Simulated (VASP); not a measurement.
# Ni (P6/mmm) in VASP: further runs, part 2 of 2

VASP 6.6.1. Earlier steps stand in the parts before.

## (3) Single point, LDA (9.79 Å³/atom)

This run uses another cell than the first one, of 9.79 Å³/atom.

Input file INCAR:

```
  PREC = Accurate
  ENCUT = 520
  EDIFF = 1E-7
  ISMEAR = -1
  SIGMA = 0.1
  LREAL = False
  LASPH = True
  NELM = 80
  ALGO = Normal
  ISIF = 2
  LWAVE = False
  LCHARG = True
  GGA = CA
  LELF = True
  LVHAR = True
  NBANDS = 22
```

Input file KPOINTS:

```
Automatic mesh
0
Gamma
  11 11 15
```

Input file POSCAR:

```
Ni
1.0
    3.8350597142      0.0000000000      0.0000000000
   -1.9175298571      3.3212591375      0.0000000000
    0.0000000000      0.0000000000      2.3046837058
Ni
3
Direct
    1.0000000000      0.0000000000      0.0000000000
    0.3333333333      0.6666666667      0.5000000000
    0.6666666667      0.3333333333      0.5000000000
```

Potentials or basis: VASP PAW LDA potentials, release 64 (Ni).

Launch:

```bash
$ cat potpaw_LDA.64/Ni/POTCAR > POTCAR
$ mpirun -np 1 vasp_std > vasp.out
```

OUTCAR:

```text
PREC = Accurate
   ENCUT = 520
   EDIFF = 1E-7
   ISMEAR = -1
   LREAL = False
   LASPH = True
   NELM = 80
   ISIF = 2
   GGA = CA

 ion  position               nearest neighbor table
   1  0.000  0.000  0.000-   2 2.50   3 2.50   2 2.50   3 2.50   2 2.50   2 2.50   3 2.50   3 2.50
                             3 2.50   3 2.50   2 2.50   2 2.50
   2  0.333  0.667  0.500-   3 2.21   3 2.21   3 2.21   1 2.50   1 2.50   1 2.50   1 2.50   1 2.50
                             1 2.50
   3  0.667  0.333  0.500-   2 2.21   2 2.21   2 2.21   1 2.50   1 2.50   1 2.50   1 2.50   1 2.50
                             1 2.50

  LATTYP: Found a hexagonal cell.
 ALAT       =     3.8350597142
 C/A-ratio  =     0.6009511918

  Lattice vectors:

 A1 = (   3.8350597142,   0.0000000000,   0.0000000000)
 A2 = (  -1.9175298571,   3.3212591375,   0.0000000000)
 A3 = (   0.0000000000,   0.0000000000,   2.3046837058)

Analysis of symmetry for initial positions (statically):
=====================================================================
 Subroutine PRICEL returns:
 Original cell was already a primitive cell.

 Routine SETGRP: Setting up the symmetry group for a
 hexagonal supercell.

 Subroutine GETGRP returns: Found 24 space group operations
 (whereof 24 operations were pure point group operations)
 out of a pool of 24 trial point group operations.

The static configuration has the point symmetry D_6h.

Analysis of symmetry for dynamics (positions and initial velocities):
=====================================================================
 Subroutine PRICEL returns:
 Original cell was already a primitive cell.

 Routine SETGRP: Setting up the symmetry group for a
 hexagonal supercell.

 Subroutine GETGRP returns: Found 24 space group operations
 (whereof 24 operations were pure point group operations)
 out of a pool of 24 trial point group operations.

[... 112 lines left out ...]
   PSTRESS=    0.0 pullay stress
   NELECT =      30.0000    total number of electrons
   NUPDOWN=      -1.0000    fix difference up-down
   EMIN   =  10.00;   EMAX   =-10.00  energy-range for DOS
   EFERMI =   0.00;   METHOD = LEGACY
   ISMEAR =    -1;   SIGMA  =   0.10  broadening in eV -4-tet -1-fermi 0-gaus
   EFERMI_NEDOS =   21; number of points for ismear=-14 and -15
   IALGO  =     38    algorithm
   IMIX   =      4    mixing-type and parameters
     AMIX     =   0.40;   BMIX     =  1.00
     AMIX_MAG =   1.60;   BMIX_MAG =  1.00
  volume/ion in A,a.u.               =       9.79        66.03
  Fermi-wavevector in a.u.,A,eV,Ry     =   1.648997  3.116152 36.996837  2.719191
  Thomas-Fermi vector in A             =   2.738191
   LORBIT       =      0    0 simple, 1 ext, 2 COOP (PROOUT), +10 PAW based schemes
   GGA     = CA    functional components
   LHFCALC =     F    Hartree Fock is set to
   AEXX    =    0.0000 exact exchange contribution
   IVDW    =     0    specifies the selected vdW correction
   LEPSILON=     F    determine dielectric tensor
   LRPA    =     F    only Hartree local field effects (RPA)
 non-spin polarized calculation
  energy-cutoff  :      520.00
  volume of cell :       29.36
 maximum number of plane-waves:       801
 NGX is ok and might be reduce to    30
   NGX = 15   NGY = 15   NGZ =  9

 number of electron      30.0000005 magnetization

 Free energy of the ion-electron system (eV)
  ---------------------------------------------------
  ext. energy  EPLUGINS =         0.00000000
  ---------------------------------------------------
  free energy    TOTEN  =       -19.36469276 eV

  energy without entropy =      -19.13196222  energy(sigma->0) =      -19.24832749

 E-fermi :  10.5327     XC(G=0): -14.2421

 val. band max:       10.5304509089   @ k =   0.4545   0.0909   0.0667
 cond. band min:      10.5328085680   @ k =   0.3636   0.2727   0.4667
 fundamental gap:      0.0023576591
 Fermi energy:        10.5326517411

 k-point     1 :       0.0000    0.0000    0.0000
  band No.  band energies     occupation
      1       0.9222      2.00000
      2       6.0070      2.00000
      3       7.3511      2.00000
      4       7.3511      2.00000
      5       7.3605      2.00000
      6       7.3605      2.00000
[... 589 lines left out ...]
     21      23.7881      0.00000
     22      24.7507      0.00000

 [... further k-points ...]
[... 5 lines left out ...]
  --------------------------------------------------------------------------------------
  -------------------------------------------------------------------------------------
  Total        2.0266929      2.0266929      1.8900327      0.0000000     -0.0000000     -0.0000000
  in kB      110.6145597    110.6145597    103.1558069      0.0000000     -0.0000000     -0.0000000
  external PRESSURE =     108.1283088 kB  Pullay stress =       0.0000000 kB

 VOLUME and BASIS-vectors are now :
 -----------------------------------------------------------------------------
  energy-cutoff  :      520.00
  volume of cell :       29.36
      direct lattice vectors                 reciprocal lattice vectors
     3.835059714  0.000000000  0.000000000     0.260752133  0.150545314  0.000000000
    -1.917529857  3.321259137  0.000000000     0.000000000  0.301090628  0.000000000
     0.000000000  0.000000000  2.304683706     0.000000000  0.000000000  0.433899019

 POSITION                                       TOTAL-FORCE (eV/Angst)
 -----------------------------------------------------------------------------------
      0.00000      0.00000      0.00000         0.000000      0.000000      0.000000
     -0.00000      2.21417      1.15234         0.000000     -0.000000      0.000000
      1.91753      1.10709      1.15234        -0.000000      0.000000      0.000000
 -----------------------------------------------------------------------------------
    total drift:                               -0.000000      0.000000      0.000000

  FREE ENERGIE OF THE ION-ELECTRON SYSTEM (eV)
  ---------------------------------------------------
  free  energy   TOTEN  =       -19.3646927609 eV

  energy  without entropy=      -19.1319622197  energy(sigma->0) =      -19.24832749
```

OSZICAR:

```text
N       E                     dE             d eps       ncg     rms          rms(c)
DAV:   1     0.167333546702E+03    0.16733E+03   -0.13609E+04  5936   0.201E+03
DAV:   2    -0.148081391180E+02   -0.18214E+03   -0.17232E+03  5674   0.324E+02
DAV:   3    -0.224747033783E+02   -0.76666E+01   -0.73696E+01  6040   0.927E+01
DAV:   4    -0.225789191178E+02   -0.10422E+00   -0.10416E+00  7200   0.992E+00
DAV:   5    -0.225818603299E+02   -0.29412E-02   -0.29411E-02  6598   0.147E+00    0.193E+01
DAV:   6    -0.203068735428E+02    0.22750E+01   -0.20701E+01  6256   0.821E+01    0.108E+01
DAV:   7    -0.220932097642E+02   -0.17863E+01   -0.20055E+01  6592   0.970E+01    0.215E+01
DAV:   8    -0.194182956888E+02    0.26749E+01   -0.76797E+00  6626   0.555E+01    0.321E+00
DAV:   9    -0.193735208160E+02    0.44775E-01   -0.27558E-01  6318   0.643E+00    0.122E+00
DAV:  10    -0.193647738950E+02    0.87469E-02   -0.16052E-02  7688   0.183E+00    0.198E-01
DAV:  11    -0.193646715125E+02    0.10238E-03   -0.14490E-03  7162   0.670E-01    0.920E-02
DAV:  12    -0.193646995151E+02   -0.28003E-04   -0.23354E-04  7484   0.301E-01    0.435E-02
DAV:  13    -0.193646930038E+02    0.65113E-05   -0.38304E-05  7072   0.128E-01    0.726E-03
DAV:  14    -0.193646927770E+02    0.22678E-06   -0.30836E-06  6694   0.191E-02    0.299E-03
DAV:  15    -0.193646927609E+02    0.16059E-07   -0.19026E-07  4376   0.705E-03
   1 F= -.19364693E+02 E0= -.19248327E+02  d E =-.232731E+00
```

stdout:

```text
POSCAR found type information on POSCAR Ni
 POSCAR found :  1 types and       3 ions
 scaLAPACK will be used
 LDA part: xc-table for (Slater(with rela. corr.)+CA(PZ))
 , standard interpolation
 POSCAR, INCAR and KPOINTS ok, starting setup
 FFT: planning ... GRIDC
 FFT: planning ... GRID_SOFT
 FFT: planning ... GRID
 WAVECAR not read
 entering main loop
```

Wall time 2.6 min (1 thread of Intel Xeon 8259CL, shared host); peak memory 0.18 GiB.

What came out:

```yaml
Free_energy: -19.3647 eV
Pressure: 10.8 GPa
Band_gap_on_the_k_mesh: zero (bands 15 and 16 overlap by 0.66 eV)
```

Levels at points of the mesh, in eV from the Fermi level:
| k point | band 13 | band 14 | band 15 | band 16 | band 17 | band 18 |
| --- | --- | --- | --- | --- | --- | --- |
| (0.00, 0.00, 0.00) | -1.15 | -1.15 | 0.11 | 0.11 | 6.86 | 6.86 |

Caveat: the cell stands under pressure; the run has no spin polarisation.
